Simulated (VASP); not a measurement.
# KTaO3 (Pm-3m) in VASP: a series of runs, part 2 of 2

VASP 6.6.1. The steps go on from the part before.

## 5. Electric field gradients, PBEsol

File INCAR:

```
SYSTEM = KTaO3
PREC = Accurate ; ENCUT = 520
EDIFF = 1E-8 ; ISMEAR = -1
SIGMA = 0.02 ; LREAL = .False.
LASPH = .True. ; NELM = 120
ALGO = Normal ; ISIF = 2
LWAVE = .False. ; LCHARG = .False.
GGA = PS ; LEFG = .True.
NBANDS = 27 ; GGA_COMPAT = .False.
```

File KPOINTS:

```
regular mesh
0
Gamma
  8 8 8
  0 0 0
```

File POSCAR:

```
KTaO3
1.0
    3.9883000000      0.0000000000      0.0000000000
    0.0000000000      3.9883000000      0.0000000000
    0.0000000000      0.0000000000      3.9883000000
K Ta O
1 1 3
Direct
    0.5000000000      0.5000000000      0.5000000000
    0.0000000000      0.0000000000      0.0000000000
    0.5000000000      0.0000000000      0.0000000000
    0.0000000000      0.5000000000      0.0000000000
    0.0000000000      0.0000000000      0.5000000000
```

Potentials or basis: VASP PAW PBE potentials, release 64 (K_sv, Ta_pv, O).

Launch:

```console
cat potpaw_PBE.64/K_sv/POTCAR potpaw_PBE.64/Ta_pv/POTCAR potpaw_PBE.64/O/POTCAR > POTCAR
mpirun -np 1 vasp_std > vasp.out
```

OUTCAR:

```text
SYSTEM = KTaO3
   PREC = Accurate
   ENCUT = 520
   EDIFF = 1E-8
   ISMEAR = -1
   LREAL = .False.
   LASPH = .True.
   NELM = 120
   ISIF = 2
   GGA = PS

 ion  position               nearest neighbor table
   1  0.500  0.500  0.500-   3 2.82   4 2.82   5 2.82   3 2.82   4 2.82   3 2.82   5 2.82   3 2.82
                             4 2.82   5 2.82   4 2.82   5 2.82   2 3.45   2 3.45   2 3.45   2 3.45
   2  0.000  0.000  0.000-   3 1.99   4 1.99   5 1.99   5 1.99   4 1.99   3 1.99   1 3.45   1 3.45
                             1 3.45   1 3.45   1 3.45   1 3.45   1 3.45   1 3.45
   3  0.500  0.000  0.000-   2 1.99   2 1.99   1 2.82   1 2.82   1 2.82   1 2.82
   4  0.000  0.500  0.000-   2 1.99   2 1.99   1 2.82   1 2.82   1 2.82   1 2.82
   5  0.000  0.000  0.500-   2 1.99   2 1.99   1 2.82   1 2.82   1 2.82   1 2.82

  LATTYP: Found a simple cubic cell.
 ALAT       =     3.9883000000

  Lattice vectors:

 A1 = (   3.9883000000,   0.0000000000,   0.0000000000)
 A2 = (   0.0000000000,   3.9883000000,   0.0000000000)
 A3 = (   0.0000000000,   0.0000000000,   3.9883000000)

Analysis of symmetry for initial positions (statically):
=====================================================================
 Subroutine PRICEL returns:
 Original cell was already a primitive cell.
[... 932 lines left out ...]
    total drift:                                0.000000     -0.000000      0.000000

  FREE ENERGIE OF THE ION-ELECTRON SYSTEM (eV)
  ---------------------------------------------------
  free  energy   TOTEN  =       -42.9211472611 eV

  energy  without entropy=      -42.9211472611  energy(sigma->0) =      -42.92114726

 Electric field gradients (V/A^2)
---------------------------------------------------------------------
 ion       V_xx      V_yy      V_zz      V_xy      V_xz      V_yz
---------------------------------------------------------------------
   1      -0.000     0.000     0.000    -0.000     0.000    -0.000
   2       0.000     0.000    -0.000     0.000     0.000    -0.000
   3      18.032    -9.016    -9.016    -0.000     0.000     0.000
   4      -9.016    18.032    -9.016     0.000     0.000    -0.000
   5      -9.016    -9.016    18.032     0.000     0.000     0.000
---------------------------------------------------------------------

 Electric field gradients after diagonalization (V/A^2)
 (convention: |V_zz| > |V_xx| > |V_yy|)
----------------------------------------------------------------------
 ion       V_xx      V_yy      V_zz     asymmetry (V_yy - V_xx)/ V_zz
----------------------------------------------------------------------
   1      -0.000     0.000     0.000       0.144
   2       0.000    -0.000     0.000      -1.361
   3      -9.016    -9.016    18.032       0.000
   4      -9.016    -9.016    18.032       0.000
   5      -9.016    -9.016    18.032       0.000
----------------------------------------------------------------------

           NMR quadrupolar parameters

 Cq : quadrupolar parameter    Cq=e*Q*V_zz/h
 eta: asymmetry parameters     (V_yy - V_xx)/ V_zz
 Q  : nuclear electric quadrupole moment in mb (millibarn)
----------------------------------------------------------------------
 ion       Cq(MHz)       eta       Q (mb)
----------------------------------------------------------------------
   1       0.000       0.144       1.000
   2       0.000      -1.361       1.000
   3       0.044       0.000       1.000
   4       0.044       0.000       1.000
   5       0.044       0.000       1.000
----------------------------------------------------------------------
```

It took 2.1 min on 1 thread of Intel Xeon 8259CL, shared host; peak memory 0.21 GiB.

Results:

```yaml
Free_energy: -42.9211 eV
Pressure: 0.3 GPa
Band_gap_on_the_k_mesh: 2.09 eV (least direct gap 2.71 eV)
Largest_electric_field_gradient_by_atom: K -0.0; Ta +0.0; O +18.0 V/Å²
```

Levels at points of the mesh, in eV from the valence-band top:
```csv
k point,band 15,band 16,band 17,band 18,band 19,band 20,band 21,band 22,band 23,band 24
"(0.00, 0.00, 0.00)",-1.07,-1.07,-0.62,-0.62,-0.62,2.09,2.09,2.09,6.44,6.75
"(0.50, 0.00, 0.00)",-2.35,-2.18,-1.55,-0.85,-0.85,2.25,4.98,4.98,6.79,8.39
"(0.50, 0.50, 0.00)",-2.88,-1.66,-1.45,-1.45,-0.04,5.02,5.02,6.31,7.63,10.03
"(0.50, 0.50, 0.50)",-3.95,-3.95,0.00,0.00,0.00,6.45,6.45,6.45,8.80,8.80
```

Electric field gradients, principal values (V/Å²):
```csv
atom,least,middle,greatest (by size)
1 K,0.000,0.000,0.000
2 Ta,0.000,0.000,0.000
3 O,-9.016,-9.016,18.032
4 O,-9.016,-9.016,18.032
5 O,-9.016,-9.016,18.032
```

Caveat: without QUAD_EFG the Cq values of the log hold for a quadrupole moment of 1 mb, not for the nuclei; the PAW data sets were made with another functional, which shifts forces and pressure a little; spin-orbit coupling is left out, which moves the levels of the heavy elements. A k mesh can miss the band edges.

## 6. Overview

```tsv
level	potentials or basis	k mesh	cutoff (eV)	gap on the mesh (eV)	pressure (GPa)
LDA	VASP PAW LDA potentials, release 64 (K_sv, Ta_pv, O)	6 × 6 × 6	520	2.02	-4.4
PBEsol	VASP PAW PBE potentials, release 64 (K_sv, Ta_pv, O)	6 × 6 × 6	520	2.08	0.3
r2SCAN	VASP PAW PBE potentials, release 64 (K_sv, Ta_pv, O)	6 × 6 × 6	580	2.60	1.1
PBEsol	VASP PAW PBE potentials, release 64 (K_sv, Ta_pv, O)	8 × 8 × 8	520	2.09	0.3
```

Alike in all rows: task electric field gradients; no spin polarisation; cell as given; smearing fermi-dirac 0.02 eV.

Caveats: spin-orbit coupling is left out, which moves the levels of the heavy elements; the PAW data sets were made with another functional, which shifts forces and pressure a little (at least some runs); the cell stands under tension (at least some runs).

Absolute energies hang on the potentials; compare differences alone.
